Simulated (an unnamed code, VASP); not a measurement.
## One calculation of CrO2, two programs

```
CELL_PARAMETERS angstrom
4.44391 0.00000 0.00000
0.00000 4.44391 0.00000
0.00000 0.00000 2.92175
ATOMIC_POSITIONS crystal
Cr 0.00000 0.00000 0.00000
Cr 0.50000 0.50000 0.50000
O 0.30366 0.30366 0.00000
O 0.19634 0.80366 0.50000
O 0.69634 0.69634 0.00000
O 0.80366 0.19634 0.50000
```

Alike in both runs: functional PBE; k mesh 6 × 6 × 10; occupations gaussian, width 0.05 eV; collinear spin.

The unnamed code relaxed the structure, and its values are those at the end. VASP's run is a single point on that final structure, the one shown.

|  | VASP | unnamed code |
| --- | --- | --- |
| version | VASP 6.6.1 | unnamed code |
| potentials or method | VASP PAW PBE potentials, release 64 (Cr_sv, O) | scalar-relativistic, plane waves, PAW |
| plane-wave cutoff (eV) | 700 | 420 |
| valence electrons in the cell | 52 | 52 |

The unnamed code gave:

- gap on the k mesh at the Fermi level (eV): none
- pressure (GPa): 0.0
- net moment per atom (μB): 0.67
- size of the moment on the site where the two differ most (μB): 1.75

Estimate VASP's values.

gap on the k mesh at the Fermi level (eV): none; pressure (GPa): -0.9; net moment per atom (μB): 0.67; size of the moment on the site where the two differ most (μB): 1.95.

Site moments also hang on the region over which each program counts them. A gap of «none» marks a metal or a gap that the smearing closes.

Cost of the runs:

- unnamed code: 65 s of wall time on 2 threads of an Arm Neoverse V1, started by `dft run input.yaml --threads 2 --pin off --max-ram 5120MiB --backend cpu --events-out ev --progress --plain --runs-dir out`.

Each run was timed once on a host shared with other jobs, which can slow it. The unnamed code's time covers its whole relaxation, of 8 steps. The unnamed code was a development build. These times show the scale of the cost.
